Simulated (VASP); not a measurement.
Input of a VASP 6.6.1 run:

Contents of POSCAR:

```
B
1.0
    0.0000000000      1.9889570000      1.9889570000
    1.9889570000      0.0000000000      1.9889570000
    1.9889570000      1.9889570000      0.0000000000
B
4
Direct
    0.0000000000      0.0000000000      0.0000000000
    0.5000000000      0.0000000000      0.0000000000
    0.0000000000      0.0000000000      0.5000000000
    0.0000000000      0.5000000000      0.0000000000
```

File INCAR.step1:

```
SYSTEM = B
ALGO = Normal
EDIFF = 1E-5
ENCUT = 550
GGA = PE
GGA_COMPAT = .False.
ISMEAR = -1
LASPH = .True.
LCHARG = .False.
LREAL = .False.
LWAVE = .True.
NBANDS = 14
NELM = 120
PREC = Accurate
SIGMA = 0.1
```

The input INCAR.step2:

```
SYSTEM = B
ALGO = Normal
EDIFF = 1E-6
ENCUT = 550
GGA_COMPAT = .False.
ISIF = 2
ISMEAR = -1
ISTART = 1
LASPH = .True.
LCHARG = .False.
LMIXTAU = .True.
LREAL = .False.
LWAVE = .False.
METAGGA = R2SCAN
NBANDS = 14
NELM = 120
PREC = Accurate
SIGMA = 0.1
```

KPOINTS

```
k-points
0
Gamma
  14 14 14
  0 0 0
```

Potentials or basis: VASP PAW PBE potentials, release 64 (B).

Command:

```bash
$ cat potpaw_PBE.64/B/POTCAR > POTCAR
$ cp INCAR.step1 INCAR
$ mpirun -np 1 vasp_std > vasp.out
$ cp INCAR.step2 INCAR
$ mpirun -np 1 vasp_std > vasp.out
```

Question: Estimate the band gap on the k mesh.

Answer: Zero (bands 6 and 7 overlap by 4.17 eV).

Question: What does it give for the pressure?

Answer: 444.9 GPa.

Caveat: the cell stands under pressure; the PAW data sets were made with another functional, which shifts forces and pressure a little.

The r2SCAN single point behind this (4 atoms in its input) took 55 s (wall time) on one MPI rank of Intel Xeon 8481C. The host was shared, so the time is rough.
